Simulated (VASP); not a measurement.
# Cs in VASP: further runs

The runs below take Cs through relaxation of cell and atoms, single point, with PBE.

Program: VASP 6.6.1. These are calculated values, not measurements. Logs are shortened: lines on timing, memory, paths and dates and some standing lists are left out, and cuts for length are marked.

### Step 1. The cell of the first run

The structure is cubic, space group Pm-3m (No. 221). Conventional cell: a = 3.220 Å, b = 3.220 Å, c = 3.220 Å, α = 90.00°, β = 90.00°, γ = 90.00°. Within 4.2 Å of Cs (site symmetry m-3m) lie 6 Cs at 3.22 Å.

This isn't the form of Cs at room conditions, which is bcc.

### Step 2. Relaxation of cell and atoms, PBE

File INCAR:

```
SYSTEM = Cs
PREC = Accurate ; ENCUT = 600
EDIFF = 1E-6 ; ISMEAR = -1
SIGMA = 0.05 ; LREAL = .False.
LASPH = .True. ; NELM = 100
ALGO = Normal ; ISIF = 3
LWAVE = .False. ; LCHARG = .False.
GGA = PE ; IBRION = 2
NSW = 100 ; EDIFFG = -0.005
```

File KPOINTS:

```
regular mesh
0
Gamma
  11 11 11
  0 0 0
```

File POSCAR:

```
Cs
1.0
    3.2195088072      0.0000000000      0.0000000000
    0.0000000000      3.2195088072      0.0000000000
    0.0000000000      0.0000000000      3.2195088072
Cs
1
Direct
    0.0000000000      0.0000000000      0.0000000000
```

Potentials or basis: VASP PAW PBE potentials, release 64 (Cs_sv).

Launch:

```
cat potpaw_PBE.64/Cs_sv/POTCAR > POTCAR
mpirun -np 1 vasp_std > vasp.out
```

OUTCAR:

```text
SYSTEM = Cs
   PREC = Accurate
   ENCUT = 600
   EDIFF = 1E-6
   ISMEAR = -1
   LREAL = .False.
   LASPH = .True.
   NELM = 100
   ISIF = 3
   GGA = PE
   IBRION = 2
   NSW = 100
   EDIFFG = -0.005

 ion  position               nearest neighbor table
   1  0.000  0.000  0.000-

  LATTYP: Found a simple cubic cell.
 ALAT       =     3.2195088072

  Lattice vectors:

 A1 = (   3.2195088072,   0.0000000000,   0.0000000000)
 A2 = (   0.0000000000,   3.2195088072,   0.0000000000)
 A3 = (   0.0000000000,   0.0000000000,   3.2195088072)

Analysis of symmetry for initial positions (statically):
=====================================================================
 Subroutine PRICEL returns:
 Original cell was already a primitive cell.

 Routine SETGRP: Setting up the symmetry group for a
 simple cubic supercell.

 Subroutine GETGRP returns: Found 48 space group operations
 (whereof 48 operations were pure point group operations)
 out of a pool of 48 trial point group operations.

The static configuration has the point symmetry O_h .

Analysis of symmetry for dynamics (positions and initial velocities):
=====================================================================
 Subroutine PRICEL returns:
 Original cell was already a primitive cell.

 Routine SETGRP: Setting up the symmetry group for a
 simple cubic supercell.

 Subroutine GETGRP returns: Found 48 space group operations
 (whereof 48 operations were pure point group operations)
 out of a pool of 48 trial point group operations.

The dynamic configuration has the point symmetry O_h .

 Subroutine INISYM returns: Found 48 space group operations
 (whereof 48 operations are pure point group operations),
 and found     1 'primitive' translations

----------------------------------------------------------------------------------------

                                     Primitive cell

  volume of cell :      33.3710

  direct lattice vectors                    reciprocal lattice vectors
     3.219508807  0.000000000  0.000000000     0.310606387  0.000000000  0.000000000
     0.000000000  3.219508807  0.000000000     0.000000000  0.310606387  0.000000000
     0.000000000  0.000000000  3.219508807     0.000000000  0.000000000  0.310606387

  length of vectors
     3.219508807  3.219508807  3.219508807     0.310606387  0.310606387  0.310606387

  position of ions in fractional coordinates (direct lattice)
     0.000000000  0.000000000  0.000000000

  ion indices of the primitive-cell ions
   primitive index   ion index
                 1           1

----------------------------------------------------------------------------------------

 KPOINTS: regular mesh

Automatic generation of k-mesh.
 Grid dimensions read from file:
 generate k-points for:   11   11   11

 Generating k-lattice:

  Cartesian coordinates                     Fractional coordinates (reciprocal lattice)
     0.028236944  0.000000000  0.000000000     0.090909091  0.000000000  0.000000000
     0.000000000  0.028236944  0.000000000     0.000000000  0.090909091  0.000000000
     0.000000000  0.000000000  0.028236944     0.000000000  0.000000000  0.090909091

  Length of vectors
     0.028236944  0.028236944  0.028236944

  Shift w.r.t. Gamma in fractional coordinates (k-lattice)
     0.000000000  0.000000000  0.000000000

 Subroutine IBZKPT returns following result:
 ===========================================

 Found     56 irreducible k-points:

 Following reciprocal coordinates:
            Coordinates               Weight
  0.000000  0.000000  0.000000      1.000000
  0.090909  0.000000  0.000000      6.000000
  0.181818  0.000000  0.000000      6.000000
  0.272727  0.000000  0.000000      6.000000
  0.363636  0.000000  0.000000      6.000000
  0.454545  0.000000  0.000000      6.000000
[... 16 lines left out ...]
  0.181818  0.090909  0.090909     24.000000
  0.272727  0.090909  0.090909     24.000000
 [... further k-points ...]
   k-points           NKPTS =     56   k-points in BZ     NKDIM =     56   number of bands    NBANDS=      8
   number of dos      NEDOS =    301   number of ions     NIONS =      1
   total plane-waves  NPLWV =  21952
   dimension x,y,z NGX =    28 NGY =   28 NGZ =   28
   dimension x,y,z NGXF=    56 NGYF=   56 NGZF=   56
   ions per type =               1
   NGX,Y,Z   is equivalent  to a cutoff of  14.46, 14.46, 14.46 a.u.
   NGXF,Y,Z  is equivalent  to a cutoff of  28.92, 28.92, 28.92 a.u.
 SYSTEM =  Cs
   PREC   = accura    normal or accurate (medium, high low for compatibility)
   ISTART =      0    job   : 0-new  1-cont  2-samecut
   ICHARG =      2    charge: 1-file 2-atom 10-const
   ISPIN  =      1    spin polarized calculation?
   LNONCOLLINEAR =      F non collinear calculations
   LSORBIT =      F    spin-orbit coupling
   LASPH  =      T    aspherical Exc in radial PAW
   ENCUT  =  600.0 eV  44.10 Ry    6.64 a.u.   6.43  6.43  6.43*2*pi/ulx,y,z
   NELM   =    100;   NELMIN=  2; NELMDL= -5     # of ELM steps
   EDIFF  = 0.1E-05   stopping-criterion for ELM
   LREAL  =      F    real-space projection
   EDIFFG = -.5E-02   stopping-criterion for IOM
   NSW    =    100    number of steps for IOM
   IBRION =      2    ionic relax: 0-MD 1-quasi-New 2-CG
   NFREE  =      1    steps in history (QN), initial steepest desc. (CG)
   ISIF   =      3    stress and relaxation
   ISYM   =      2    0-nonsym 1-usesym 2-fastsym
   POTIM  = 0.5000    time-step for ionic-motion
   TEBEG  =    0.0;   TEEND  =   0.0 temperature during run
   PSTRESS=    0.0 pullay stress
   NELECT =       9.0000    total number of electrons
   NUPDOWN=      -1.0000    fix difference up-down
   EMIN   =  10.00;   EMAX   =-10.00  energy-range for DOS
   EFERMI =   0.00;   METHOD = LEGACY
   ISMEAR =    -1;   SIGMA  =   0.05  broadening in eV -4-tet -1-fermi 0-gaus
   EFERMI_NEDOS =   21; number of points for ismear=-14 and -15
   IALGO  =     38    algorithm
   IMIX   =      4    mixing-type and parameters
     AMIX     =   0.40;   BMIX     =  1.00
     AMIX_MAG =   1.60;   BMIX_MAG =  1.00
  volume/ion in A,a.u.               =      33.37       225.20
  Fermi-wavevector in a.u.,A,eV,Ry     =   1.057709  1.998779 15.221485  1.118748
  Thomas-Fermi vector in A             =   2.192991
   LORBIT       =      0    0 simple, 1 ext, 2 COOP (PROOUT), +10 PAW based schemes
   GGA     = PE    functional components
   LHFCALC =     F    Hartree Fock is set to
   AEXX    =    0.0000 exact exchange contribution
   IVDW    =     0    specifies the selected vdW correction
   LEPSILON=     F    determine dielectric tensor
   LRPA    =     F    only Hartree local field effects (RPA)
 conjugate gradient relaxation of ions
 non-spin polarized calculation
  energy-cutoff  :      600.00
  volume of cell :       33.37
 maximum number of plane-waves:      1141
 NGX is ok and might be reduce to    28
   NGX = 13   NGY = 13   NGZ = 13

--------------------------------------- Ionic step        1  -------------------------------------------

 number of electron       9.0000002 magnetization

 Free energy of the ion-electron system (eV)
  ---------------------------------------------------
  ext. energy  EPLUGINS =         0.00000000
  ---------------------------------------------------
  free energy    TOTEN  =         0.57760701 eV

  energy without entropy =        0.58390454  energy(sigma->0) =        0.58075578

 E-fermi :   5.7348     XC(G=0):  -9.7676

 val. band max:        5.7226211786   @ k =   0.1818   0.0909   0.0000
 cond. band min:       5.8707036774   @ k =   0.3636   0.2727   0.2727
 fundamental gap:      0.1480824987
 Fermi energy:         5.7348208552

 k-point     1 :       0.0000    0.0000    0.0000
  band No.  band energies     occupation
      1     -19.2245      2.00000
      2      -3.4947      2.00000
      3      -3.4947      2.00000
      4      -3.4947      2.00000
      5       4.6987      2.00000
      6       6.0908      0.00162
      7       6.0908      0.00162
      8      16.2493      0.00000
[... 617 lines left out ...]
 k-point    24 :       0.2727    0.0909    0.0909
  band No.  band energies     occupation
      1     -24.9913      2.00000
      2     -11.7590      2.00000
      3     -11.7458      2.00000
      4     -11.7457      2.00000
      5      -1.3404      1.99999
      6       0.4367      0.00000
      7       0.8637      0.00000
      8       1.7510      0.00000

 [... further k-points ...]

[... ionic steps 4 to 21 ...]

--------------------------------------- Ionic step       22  -------------------------------------------

 number of electron       9.0000014 magnetization

------------------------ aborting loop because EDIFF is reached ----------------------------------------

  FORCE on cell =-STRESS in cart. coord.  units (eV):
  Direction    XX          YY          ZZ          XY          YZ          ZX
  --------------------------------------------------------------------------------------
  -------------------------------------------------------------------------------------
  Total        0.0173406      0.0173406      0.0173406     -0.0000000     -0.0000000     -0.0000000
  in kB        0.2229028      0.2229028      0.2229028     -0.0000000     -0.0000000     -0.0000000
  external PRESSURE =       0.2229028 kB  Pullay stress =       0.0000000 kB

 VOLUME and BASIS-vectors are now :
 -----------------------------------------------------------------------------
  energy-cutoff  :      600.00
  volume of cell :      124.64
      direct lattice vectors                 reciprocal lattice vectors
     4.995205590 -0.000000000 -0.000000000     0.200191960  0.000000000  0.000000000
    -0.000000000  4.995205590 -0.000000000     0.000000000  0.200191960  0.000000000
    -0.000000000 -0.000000000  4.995205590     0.000000000  0.000000000  0.200191960
[... 36 lines left out ...]
 POSITION                                       TOTAL-FORCE (eV/Angst)
 -----------------------------------------------------------------------------------
     -0.00000      5.00216     -0.00000        -0.000000     -0.000000      0.000000
 -----------------------------------------------------------------------------------
    total drift:                                0.000000      0.000000      0.000000

  FREE ENERGIE OF THE ION-ELECTRON SYSTEM (eV)
  ---------------------------------------------------
  free  energy   TOTEN  =        -0.7478446963 eV

  energy  without entropy=       -0.7383609674  energy(sigma->0) =       -0.74310283

--------------------------------------- Ionic step       24  -------------------------------------------

 number of electron       9.0000016 magnetization

 Free energy of the ion-electron system (eV)
  ---------------------------------------------------
  ext. energy  EPLUGINS =         0.00000000
  ---------------------------------------------------
  free energy    TOTEN  =        -0.74789486 eV

  energy without entropy =       -0.73841898  energy(sigma->0) =       -0.74315692

 E-fermi :   0.2676     XC(G=0):  -5.1675

 val. band max:        0.2374657827   @ k =   0.4545   0.1818   0.0000
 cond. band min:       0.2896058796   @ k =   0.3636   0.2727   0.1818
 fundamental gap:      0.0521400969
 Fermi energy:         0.2676047800

 k-point     1 :       0.0000    0.0000    0.0000
  band No.  band energies     occupation
      1     -23.7865      2.00000
      2     -10.5237      2.00000
      3     -10.5237      2.00000
      4     -10.5237      2.00000
      5      -1.3288      2.00000
      6       1.6083      0.00000
      7       1.6083      0.00000
      8       4.4884      0.00000
[... 275 lines left out ...]
 POSITION                                       TOTAL-FORCE (eV/Angst)
 -----------------------------------------------------------------------------------
      5.01606     -0.00000      5.01606        -0.000000      0.000000      0.000000
 -----------------------------------------------------------------------------------
    total drift:                                0.000000      0.000000      0.000000

  FREE ENERGIE OF THE ION-ELECTRON SYSTEM (eV)
  ---------------------------------------------------
  free  energy   TOTEN  =        -0.7478948583 eV

  energy  without entropy=       -0.7384189757  energy(sigma->0) =       -0.74315692

 reached required accuracy - stopping structural energy minimisation
```

Wall time 2.5 min (1 thread of Intel Xeon 8259CL, shared host); peak memory 0.17 GiB.

What came out:

| Item | Value |
| --- | --- |
| Free energy | -0.7479 eV |
| Relaxed volume | 126.21 Å³/atom |
| Relaxed cell | a = 5.016 Å, b = 5.016 Å, c = 5.016 Å, α = 90.00°, β = 90.00°, γ = 90.00° |
| Space group after relaxing (to 0.1 Å) | Pm-3m (No. 221) |
| Energy gained by relaxing | 1325.5 meV/atom |
| Ionic steps | 24 |
| Pressure after relaxing | 0.0 GPa |
| Band gap on the k mesh | zero (an odd number of electrons rules out a gap without spin polarisation) |

Step by step:
```tsv
step	energy change (eV)	largest force (eV/Å)	pressure (GPa)	volume (Å³)
1	0.0000	0.0000	14.35	33.37
2	-0.7330	0.0000	3.96	49.99
3	-1.0076	0.0000	2.26	64.50
4	-1.2908	0.0000	0.51	101.42
5	-1.1336	0.0000	-0.64	212.73
6	-1.3255	0.0000	-0.01	126.82
7	-1.3253	0.0000	0.03	124.10
8	-1.3253	0.0000	0.03	124.11
9	-1.3253	0.0000	0.04	124.12
10	-1.3253	0.0000	0.03	124.12
11	-1.3253	0.0000	0.03	124.12
12	-1.3253	0.0000	0.03	124.12
13	-1.3253	0.0000	0.03	124.12
14	-1.3253	0.0000	0.03	124.12
15	-1.3253	0.0000	0.03	124.13
16	-1.3253	0.0000	0.03	124.13
17	-1.3253	0.0000	0.04	124.14
18	-1.3253	0.0000	0.04	124.15
19	-1.3253	0.0000	0.03	124.19
20	-1.3253	0.0000	0.03	124.25
21	-1.3254	0.0000	0.03	124.38
22	-1.3254	0.0000	0.02	124.64
23	-1.3255	0.0000	0.02	125.16
24	-1.3255	0.0000	0.00	126.21
```

Final structure:
```
CELL_PARAMETERS angstrom
5.01606 0.00000 0.00000
0.00000 5.01606 0.00000
0.00000 0.00000 5.01606
ATOMIC_POSITIONS crystal
Cs 0.00000 0.00000 0.00000
```

Caveat: the volume moved by over 15 % at a fixed basis, so the end points are rough; spin-orbit coupling is left out, which moves the levels of the heavy elements.

### Step 3. Single point, PBE

This run uses another cell than the first one, of 126.60 Å³/atom.

File INCAR:

```
SYSTEM = Cs
PREC = Accurate
ENCUT = 520
EDIFF = 1E-7
ISMEAR = -1
SIGMA = 0.05
LREAL = .FALSE.
LASPH = .TRUE.
NELM = 80
ALGO = Normal
ISIF = 2
LWAVE = .FALSE.
LCHARG = .FALSE.
GGA = PE
NBANDS = 10
```

File KPOINTS:

```
regular mesh
0
G
  11 11 11
  0 0 0
```

File POSCAR:

```
Cs
1.0
    5.0212038749      0.0000000000      0.0000000000
    0.0000000000      5.0212038749      0.0000000000
    0.0000000000      0.0000000000      5.0212038749
Cs
1
Direct
    0.0000000000      0.0000000000      0.0000000000
```

Potentials or basis: VASP PAW PBE potentials, release 64 (Cs_sv).

Launch:

```
cat potpaw_PBE.64/Cs_sv/POTCAR > POTCAR
mpirun -np 1 vasp_std > vasp.out
```

It took 58 s on 1 thread of Intel Xeon 8259CL, shared host; peak memory 0.26 GiB.

Results (log left out):

```yaml
Free_energy: -0.7628 eV
Pressure: 0.0 GPa
Band_gap_on_the_k_mesh: zero (an odd number of electrons rules out a gap without spin polarisation)
```

Levels at points of the mesh, in eV from the Fermi level:
```tsv
k point	band 3	band 4	band 5	band 6	band 7	band 8
(0.00, 0.00, 0.00)	-10.79	-10.79	-1.59	1.34	1.34	4.21
```

Caveat: spin-orbit coupling is left out, which moves the levels of the heavy elements.

[end of part 1 of 2]
